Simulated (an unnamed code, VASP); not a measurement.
Two plane-wave programs on NaTe3As

INCAR

```
  ALGO = Normal
  EDIFF = 1E-7
  EDIFFG = -0.01
  ENCUT = 600
  GGA = PE
  IBRION = 2
  ISIF = 3
  ISMEAR = 0
  LASPH = True
  LCHARG = False
  LREAL = False
  LWAVE = False
  NELM = 80
  NSW = 100
  PREC = Accurate
  SIGMA = 0.1
```

Contents of KPOINTS:

```
k-points
0
Gamma
  8 8 8
```

POSCAR

```
NaTe3As
1.0
    5.5659058374      0.0000000000      0.0000000000
    0.0000000000      5.5659058374      0.0000000000
    0.0000000000      0.0000000000      5.5659058374
Na Te As
1 3 1
Direct
    0.0000000000      0.0000000000      0.0000000000
    0.0000000000      0.5000000000      0.5000000000
    0.5000000000      0.0000000000      0.5000000000
    0.5000000000      0.5000000000      0.0000000000
    0.5000000000      0.5000000000      0.5000000000
```

Input for the unnamed code:

```yaml
crystal:
  lattice:
    - [5.5659058374, 0.0, 0.0]
    - [0.0, 5.5659058374, 0.0]
    - [0.0, 0.0, 5.5659058374]
  atoms:
    - { symbol: Na, position: [0.0, 0.0, 0.0] }
    - { symbol: Te, position: [0.0, 0.5, 0.5] }
    - { symbol: Te, position: [0.5, 0.0, 0.5] }
    - { symbol: Te, position: [0.5, 0.5, 0.0] }
    - { symbol: As, position: [0.5, 0.5, 0.5] }
basis:
  ecutwfc: 420
kpoints:
  mp_grid: { grid: [8, 8, 8] }
hamiltonian:
  xc: pbe
scf:
  occupations: { method: gaussian, width: 0.1 }
output:
  forces: true
  stress: true
  eigenvalues: true
relax:
  adjacent_minimum: "off"
  f_tol: 0.01
  max_steps: 80
  cell: { stress_tol: 0.05 }
```

Alike in both runs: task relaxation of cell and atoms; functional PBE; k mesh 8 × 8 × 8; occupations gaussian, width 0.1 eV; no spin polarisation.

```csv
,VASP,unnamed code
version,VASP 6.6.1,unnamed code
potentials or method,"VASP PAW PBE potentials, release 64 (Na_pv, Te, As)","scalar-relativistic, plane waves, PAW"
plane-wave cutoff (eV),600,420
valence electrons in the cell,30,72
```

VASP gave:

- gap on the k mesh at the Fermi level, each at its own relaxed structure (eV): none
- relaxed volume (Å³/atom): 34.28
- relaxed length of the cell vector where the two differ most in proportion (Å): 5.555

Question: What did the unnamed code give for the same quantities?

Answer: gap on the k mesh at the Fermi level, each at its own relaxed structure (eV): none; relaxed volume (Å³/atom): 34.32; relaxed length of the cell vector where the two differ most in proportion (Å): 5.557.

A gap of «none» marks a metal or a gap that the smearing closes. VASP's potentials hold 30 valence electrons a cell and the unnamed code's 72, so a difference there can come from the potentials and not from the codes.

Neither program's run includes spin-orbit coupling.

How long it took:

|  | unnamed code | VASP |
| --- | --- | --- |
| wall time | 42 s | not given |
| run on | 1 thread | 1 core |
| processor | Arm Neoverse V2 | Intel Xeon 8259CL |
| launch command | `dft run input.yaml --threads 1 --pin off --max-ram 2560MiB --backend cpu --events-out ev --progress --plain --runs-dir out` | `mpirun -np 1 vasp_std > vasp.out` |

Each run was timed once on a shared host, so it is rough. The unnamed code's time covers its whole relaxation, of 3 steps. The unnamed code was a development build.
